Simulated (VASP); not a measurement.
# RbCl in VASP: single point with PBEsol

Aim: the single point of RbCl with PBEsol.

All numbers are computed with VASP 6.6.1; they aren't measurements. Logs are shortened: lines on timing, memory, paths and dates and some standing lists are left out, and cuts for length are marked.

**1. The cell of the first run**

The cell holds a slab with vacuum, 6 atoms: a = 4.630 Å, b = 4.630 Å, c = 23.548 Å, α = 90.00°, β = 90.00°, γ = 90.00°.

**2. Single point, PBEsol**

The input, INCAR:

```
ALGO = Normal ; DIPOL = 0.5 0.5 0.499
EDIFF = 1E-6 ; ENCUT = 400
GGA = PS ; GGA_COMPAT = False
IDIPOL = 3 ; ISIF = 2
ISMEAR = 0 ; LASPH = True
LCHARG = False ; LDIPOL = True
LREAL = False ; LWAVE = False
NBANDS = 33 ; NELM = 120
NELMDL = -8 ; PREC = Accurate
SIGMA = 0.05
```

The input, KPOINTS:

```
k-points
0
Gamma
  6 6 1
```

The input, POSCAR:

```
RbCl
1.0
    4.6301352032      0.0000000000      0.0000000000
    0.0000000000      4.6301352032      0.0000000000
    0.0000000000      0.0000000000     23.5480000000
Rb Cl
3 3
Direct
    0.5000000000      0.5000000000      0.3609648378
    0.0000000000      0.0000000000      0.4988448354
    0.5000000000      0.5000000000      0.6360261815
    0.0000000000      0.0000000000      0.3609648378
    0.5000000000      0.5000000000      0.4985543919
    0.0000000000      0.0000000000      0.6369587664
```

Potentials or basis: VASP PAW PBE potentials, release 64 (Rb_sv, Cl).

Run with:

```console
> cat potpaw_PBE.64/Rb_sv/POTCAR potpaw_PBE.64/Cl/POTCAR > POTCAR
> mpirun -np 1 vasp_std > vasp.out
```

OUTCAR:

```text
EDIFF = 1E-6
   ENCUT = 400
   GGA = PS
   ISIF = 2
   ISMEAR = 0
   LASPH = True
   LREAL = False
   NELM = 120
   NELMDL = -8
   PREC = Accurate

 ion  position               nearest neighbor table
   1  0.500  0.500  0.361-   5 3.24   4 3.27   4 3.27   4 3.27   4 3.27   2 4.61   2 4.61   2 4.61
                             2 4.61
   2  0.000  0.000  0.499-   4 3.25   6 3.25   5 3.27   5 3.27   5 3.27   5 3.27   3 4.60   3 4.60
                             3 4.60   3 4.60   1 4.61   1 4.61   1 4.61   1 4.61
   3  0.500  0.500  0.636-   5 3.24   6 3.27   6 3.27   6 3.27   6 3.27   2 4.60   2 4.60   2 4.60
                             2 4.60
   4  0.000  0.000  0.361-   2 3.25   1 3.27   1 3.27   1 3.27   1 3.27
   5  0.500  0.500  0.499-   3 3.24   1 3.24   2 3.27   2 3.27   2 3.27   2 3.27
   6  0.000  0.000  0.637-   2 3.25   3 3.27   3 3.27   3 3.27   3 3.27

  LATTYP: Found a simple tetragonal cell.
 ALAT       =     4.6301352032
 C/A-ratio  =     5.0858126095

  Lattice vectors:

 A1 = (   4.6301352032,   0.0000000000,   0.0000000000)
 A2 = (   0.0000000000,   4.6301352032,   0.0000000000)
 A3 = (   0.0000000000,   0.0000000000,  23.5480000000)

Analysis of symmetry for initial positions (statically):
=====================================================================
 Subroutine PRICEL returns:
 Original cell was already a primitive cell.

 Routine SETGRP: Setting up the symmetry group for a
 simple tetragonal supercell.

 Subroutine GETGRP returns: Found  8 space group operations
 (whereof  8 operations were pure point group operations)
 out of a pool of 16 trial point group operations.

The static configuration has the point symmetry C_4v.

Analysis of symmetry for dynamics (positions and initial velocities):
=====================================================================
 Subroutine PRICEL returns:
 Original cell was already a primitive cell.

 Routine SETGRP: Setting up the symmetry group for a
 simple tetragonal supercell.

 Subroutine GETGRP returns: Found  8 space group operations
 (whereof  8 operations were pure point group operations)
 out of a pool of 16 trial point group operations.

The dynamic configuration has the point symmetry C_4v.

 Subroutine INISYM returns: Found  8 space group operations
 (whereof  8 operations are pure point group operations),
 and found     1 'primitive' translations

----------------------------------------------------------------------------------------

                                     Primitive cell

  volume of cell :     504.8256

  direct lattice vectors                    reciprocal lattice vectors
     4.630135203  0.000000000  0.000000000     0.215976415  0.000000000  0.000000000
     0.000000000  4.630135203  0.000000000     0.000000000  0.215976415  0.000000000
     0.000000000  0.000000000 23.548000000     0.000000000  0.000000000  0.042466452

  length of vectors
     4.630135203  4.630135203 23.548000000     0.215976415  0.215976415  0.042466452

  position of ions in fractional coordinates (direct lattice)
     0.500000000  0.500000000  0.360964838
     0.000000000  0.000000000  0.498844835
     0.500000000  0.500000000  0.636026182
     0.000000000  0.000000000  0.360964838
     0.500000000  0.500000000  0.498554392
     0.000000000  0.000000000  0.636958766

  ion indices of the primitive-cell ions
   primitive index   ion index
                 1           1
                 2           2
                 3           3
                 4           4
                 5           5
                 6           6

----------------------------------------------------------------------------------------

 KPOINTS: k-points

Automatic generation of k-mesh.
 Grid dimensions read from file:
 generate k-points for:    6    6    1

 Generating k-lattice:

  Cartesian coordinates                     Fractional coordinates (reciprocal lattice)
     0.035996069  0.000000000  0.000000000     0.166666667  0.000000000  0.000000000
     0.000000000  0.035996069  0.000000000     0.000000000  0.166666667  0.000000000
     0.000000000  0.000000000  0.042466452     0.000000000  0.000000000  1.000000000

  Length of vectors
     0.035996069  0.035996069  0.042466452

  Shift w.r.t. Gamma in fractional coordinates (k-lattice)
     0.000000000  0.000000000  0.000000000

 Subroutine IBZKPT returns following result:
 ===========================================

 Found     10 irreducible k-points:

 Following reciprocal coordinates:
            Coordinates               Weight
  0.000000  0.000000  0.000000      1.000000
  0.166667  0.000000  0.000000      4.000000
  0.333333  0.000000  0.000000      4.000000
  0.500000  0.000000  0.000000      2.000000
  0.166667  0.166667  0.000000      4.000000
  0.333333  0.166667  0.000000      8.000000
  0.500000  0.166667  0.000000      4.000000
  0.333333  0.333333  0.000000      4.000000
  0.500000  0.333333  0.000000      4.000000
  0.500000  0.500000  0.000000      1.000000
   k-points           NKPTS =     10   k-points in BZ     NKDIM =     10   number of bands    NBANDS=     33
   number of dos      NEDOS =    301   number of ions     NIONS =      6
   total plane-waves  NPLWV = 144000
   dimension x,y,z NGX =    30 NGY =   30 NGZ =  160
   dimension x,y,z NGXF=    60 NGYF=   60 NGZF=  320
   ions per type =               3   3
   NGX,Y,Z   is equivalent  to a cutoff of  10.77, 10.77, 11.30 a.u.
   NGXF,Y,Z  is equivalent  to a cutoff of  21.54, 21.54, 22.59 a.u.
 SYSTEM =  unknown system
   PREC   = accura    normal or accurate (medium, high low for compatibility)
   ISTART =      0    job   : 0-new  1-cont  2-samecut
   ICHARG =      2    charge: 1-file 2-atom 10-const
   ISPIN  =      1    spin polarized calculation?
   LNONCOLLINEAR =      F non collinear calculations
   LSORBIT =      F    spin-orbit coupling
   LASPH  =      T    aspherical Exc in radial PAW
   ENCUT  =  400.0 eV  29.40 Ry    5.42 a.u.   7.55  7.55 38.40*2*pi/ulx,y,z
   NELM   =    120;   NELMIN=  2; NELMDL= -8     # of ELM steps
   EDIFF  = 0.1E-05   stopping-criterion for ELM
   LREAL  =      F    real-space projection
   EDIFFG = 0.1E-04   stopping-criterion for IOM
   NSW    =      0    number of steps for IOM
   IBRION =     -1    ionic relax: 0-MD 1-quasi-New 2-CG
   NFREE  =      0    steps in history (QN), initial steepest desc. (CG)
   ISIF   =      2    stress and relaxation
   ISYM   =      2    0-nonsym 1-usesym 2-fastsym
   POTIM  = 0.5000    time-step for ionic-motion
   TEBEG  =    0.0;   TEEND  =   0.0 temperature during run
   PSTRESS=    0.0 pullay stress
   NELECT =      48.0000    total number of electrons
   NUPDOWN=      -1.0000    fix difference up-down
   EMIN   =  10.00;   EMAX   =-10.00  energy-range for DOS
   EFERMI =   0.00;   METHOD = LEGACY
   ISMEAR =     0;   SIGMA  =   0.05  broadening in eV -4-tet -1-fermi 0-gaus
   EFERMI_NEDOS =   21; number of points for ismear=-14 and -15
   IALGO  =     38    algorithm
   IMIX   =      4    mixing-type and parameters
     AMIX     =   0.40;   BMIX     =  1.00
     AMIX_MAG =   1.60;   BMIX_MAG =  1.00
  volume/ion in A,a.u.               =      84.14       567.79
  Fermi-wavevector in a.u.,A,eV,Ry     =   0.747208  1.412018  7.596400  0.558320
  Thomas-Fermi vector in A             =   1.843209
   LORBIT       =      0    0 simple, 1 ext, 2 COOP (PROOUT), +10 PAW based schemes
   GGA     = PS    functional components
   LHFCALC =     F    Hartree Fock is set to
   AEXX    =    0.0000 exact exchange contribution
   IVDW    =     0    specifies the selected vdW correction
   LEPSILON=     F    determine dielectric tensor
   LRPA    =     F    only Hartree local field effects (RPA)
 non-spin polarized calculation
 Gauss-broadening in eV      SIGMA  =   0.05
  energy-cutoff  :      400.00
  volume of cell :      504.83
 maximum number of plane-waves:      9213
   NGX = 15   NGY = 15   NGZ = 77

 dipolmoment           0.000000      0.000000     -0.000052 electrons x Angstroem

 number of electron      47.9999974 magnetization

 dipolmoment           0.000000      0.000000      0.007169 electrons x Angstroem

 Free energy of the ion-electron system (eV)
  ---------------------------------------------------
  ext. energy  EPLUGINS =         0.00000000
  ---------------------------------------------------
  free energy    TOTEN  =       -20.37685398 eV

  energy without entropy =      -20.37685398  energy(sigma->0) =      -20.37685398

 E-fermi :  -4.0383     XC(G=0):  -3.5039

 val. band max:       -4.2536255778   @ k =   0.0000   0.0000   0.0000
 cond. band min:       0.5469856278   @ k =   0.0000   0.0000   0.0000
 fundamental gap:      4.8006112056
 Fermi energy:        -4.0383371277

 k-point     1 :       0.0000    0.0000    0.0000
  band No.  band energies     occupation
      1     -28.4391      2.00000
      2     -28.4199      2.00000
      3     -28.1294      2.00000
      4     -16.3865      2.00000
      5     -16.1541      2.00000
      6     -16.1243      2.00000
[... 25 lines left out ...]
     32       3.1777      0.00000
     33       3.3524      0.00000

 k-point     2 :       0.1667    0.0000    0.0000
  band No.  band energies     occupation
      1     -28.4376      2.00000
      2     -28.4184      2.00000
      3     -28.1279      2.00000
      4     -16.4003      2.00000
      5     -16.1709      2.00000
      6     -16.1416      2.00000
[... 25 lines left out ...]
     32       3.4760      0.00000
     33       3.7152      0.00000
[... 250 lines left out ...]
     32       3.6014      0.00000
     33       4.4257      0.00000

 k-point    10 :       0.5000    0.5000    0.0000
  band No.  band energies     occupation
      1     -28.4282      2.00000
      2     -28.4089      2.00000
      3     -28.1182      2.00000
      4     -16.3594      2.00000
      5     -16.1269      2.00000
      6     -16.0986      2.00000
[... 25 lines left out ...]
     32       4.1898      0.00000
     33       4.1898      0.00000

------------------------ aborting loop because EDIFF is reached ----------------------------------------

 vacuum level on the upper side and lower side of the slab       (xc-potential included)        -0.032        -0.092

  FORCE on cell =-STRESS in cart. coord.  units (eV):
  Direction    XX          YY          ZZ          XY          YZ          ZX
  --------------------------------------------------------------------------------------
  -------------------------------------------------------------------------------------
  Total       -0.7155709     -0.7155709      0.0222374      0.0000000      0.0000000     -0.0000000
  in kB       -2.2710247     -2.2710247      0.0705755      0.0000000      0.0000000     -0.0000000
  external PRESSURE =      -1.4904913 kB  Pullay stress =       0.0000000 kB

 VOLUME and BASIS-vectors are now :
 -----------------------------------------------------------------------------
  energy-cutoff  :      400.00
  volume of cell :      504.83
      direct lattice vectors                 reciprocal lattice vectors
     4.630135203  0.000000000  0.000000000     0.215976415  0.000000000  0.000000000
     0.000000000  4.630135203  0.000000000     0.000000000  0.215976415  0.000000000
     0.000000000  0.000000000 23.548000000     0.000000000  0.000000000  0.042466452

 POSITION                                       TOTAL-FORCE (eV/Angst)
 -----------------------------------------------------------------------------------
      2.31507      2.31507      8.50000         0.000000     -0.000000      0.014637
      0.00000      0.00000     11.74680         0.000000      0.000000      0.000189
      2.31507      2.31507     14.97714         0.000000     -0.000000      0.005025
      0.00000      0.00000      8.50000         0.000000      0.000000     -0.024278
      2.31507      2.31507     11.73996         0.000000      0.000000     -0.000105
      0.00000      0.00000     14.99911         0.000000      0.000000      0.004532
 -----------------------------------------------------------------------------------
    total drift:                                0.000000      0.000000      0.000504

  FREE ENERGIE OF THE ION-ELECTRON SYSTEM (eV)
  ---------------------------------------------------
  free  energy   TOTEN  =       -20.3768539832 eV

  energy  without entropy=      -20.3768539832  energy(sigma->0) =      -20.37685398

 vacuum level on the upper side and lower side of the slab         1.796         1.736
```

Run time: 3.5 min. Hardware: 1 thread of Intel Xeon Platinum 8259CL at 2.50GHz (Skylake/Cascade Lake), shared host; peak memory 0.4 GiB.

What came out:

```yaml
Free_energy: -20.3769 eV
Largest_force: 0.024 eV/Å
Band_gap_on_the_k_mesh: 4.80 eV
```

Forces in eV/Å, atoms in the order of the input:
```
Rb   0.000  0.000  0.015
Rb   0.000  0.000  0.000
Rb   0.000  0.000  0.005
Cl   0.000  0.000 -0.024
Cl   0.000  0.000  0.000
Cl   0.000  0.000  0.005
```

Caveat: the PAW data sets were made with another functional, which shifts forces and pressure a little.
